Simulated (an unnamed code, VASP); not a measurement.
Two plane-wave programs on Ga24BN24Cl3

```
Ga N B Cl
1.0
     9.56700    0.00000    0.00000
     0.00000   10.37000    0.00000
     0.00000    0.00000   19.18234
Ga N B Cl
24 24 1 3
Direct
  0.16667 0.00000 0.13033
  0.00000 0.25000 0.17832
  0.00336 0.00421 0.28045
  0.16785 0.26731 0.31128
  0.16667 0.50000 0.13033
  0.00000 0.75000 0.17832
  0.00025 0.50286 0.28199
  0.16796 0.76652 0.31231
  0.50000 0.00000 0.13033
  0.33333 0.25000 0.17832
  0.33128 0.00512 0.27822
  0.49736 0.26530 0.31724
  0.50000 0.50000 0.13033
  0.33333 0.75000 0.17832
  0.33363 0.50363 0.28089
  0.49587 0.75538 0.32291
  0.83333 0.00000 0.13033
  0.66667 0.25000 0.17832
  0.67298 0.00567 0.27741
  0.83267 0.26753 0.31204
  0.83333 0.50000 0.13033
  0.66667 0.75000 0.17832
  0.66547 0.50298 0.28218
  0.83283 0.76568 0.31137
  0.16667 0.18850 0.13033
  0.00000 0.43850 0.17832
  0.00005 0.18972 0.28101
  0.16748 0.44208 0.32204
  0.16667 0.68850 0.13033
  0.00000 0.93850 0.17832
  0.00061 0.68863 0.28133
  0.16928 0.94206 0.32110
  0.50000 0.18850 0.13033
  0.33333 0.43850 0.17832
  0.33400 0.18981 0.27790
  0.49892 0.44211 0.32289
  0.50000 0.68850 0.13033
  0.33333 0.93850 0.17832
  0.33403 0.69067 0.27846
  0.50429 0.94449 0.32592
  0.83333 0.18850 0.13033
  0.66667 0.43850 0.17832
  0.66462 0.19000 0.28156
  0.83300 0.44244 0.32227
  0.83333 0.68850 0.13033
  0.66667 0.93850 0.17832
  0.66285 0.69039 0.28287
  0.83624 0.94079 0.31712
  0.50818 0.96789 0.40216
  0.40939 0.79043 0.43832
  0.67025 0.95931 0.45114
  0.40942 0.11246 0.43401
```

Alike in both runs: task single point; functional PBE; dispersion D3(BJ); k mesh 1 × 1 × 1; occupations gaussian, width 0.03 eV; no spin polarisation.

|  | VASP | unnamed code |
| --- | --- | --- |
| version | VASP 6.6.1 | unnamed code |
| potentials or method | VASP PAW PBE potentials, release 64 (Ga_d, N, B, Cl), cutoff 520 eV | scalar-relativistic, plane waves, PAW |
| valence electrons in the cell | 456 | 456 |

```csv
,VASP,unnamed code,unnamed code less VASP
rms of the force components (eV/Å),0.628,0.628,+0.0003
```

Cost of the runs:

- unnamed code: 4.2 s of wall time on 1 NVIDIA H100 GPU, with 4 threads of an AMD EPYC 7R13 (Zen 3).

Each run was timed once on a shared host, so it is rough. A time includes anything else that the run computed. The unnamed code was a development build.
